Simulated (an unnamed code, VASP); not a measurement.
# Two plane-wave programs on MoS2

```
CELL_PARAMETERS angstrom
3.18402 -0.01592 0.00000
-1.60579 2.76540 0.00000
0.00000 0.00000 28.38732
ATOMIC_POSITIONS crystal
Mo 0.33333 0.66667 0.22816
Mo 0.33333 0.66667 0.77184
Mo 0.66667 0.33333 0.00000
S 0.66667 0.33333 0.17349
S 0.66667 0.33333 0.71719
S 0.33333 0.66667 0.94533
S 0.66667 0.33333 0.28281
S 0.66667 0.33333 0.82651
S 0.33333 0.66667 0.05467
```

Alike in both runs: task relaxation of the atoms; functional PBE; k mesh 7 × 7 × 1; occupations fermi-dirac, width 0.05 eV; no spin polarisation.

```csv
,VASP,unnamed code
version,VASP 6.6.1,unnamed code
potentials or method,"VASP PAW PBE potentials, release 64 (Mo_sv, S)",unnamed-code PAW
plane-wave cutoff (eV),520,420
valence electrons in the cell,78,78
```

VASP gave:

| Quantity | Value |
| --- | --- |
| gap on the k mesh at the Fermi level, each at its own relaxed structure (eV) | 1.69 |

**Question.** Which values does the unnamed code return?

**Answer.** gap on the k mesh at the Fermi level, each at its own relaxed structure (eV): 1.73.

Noted on the unnamed code's run: odd divisions of the mesh miss points on the zone boundary, where band edges often lie, so the gap on the mesh can be too wide.

Run times:

- unnamed code: 73 s of wall time on 4 threads of an Arm Neoverse V1, started by `dft run input.yaml --threads 4 --pin off --max-ram 11264MiB --backend cpu --events-out ev --progress --plain --runs-dir out`.

Each time is that of a single run on a host shared with other jobs, which can slow it. The unnamed code's time covers its whole relaxation, of 8 steps. The unnamed code was a development build.
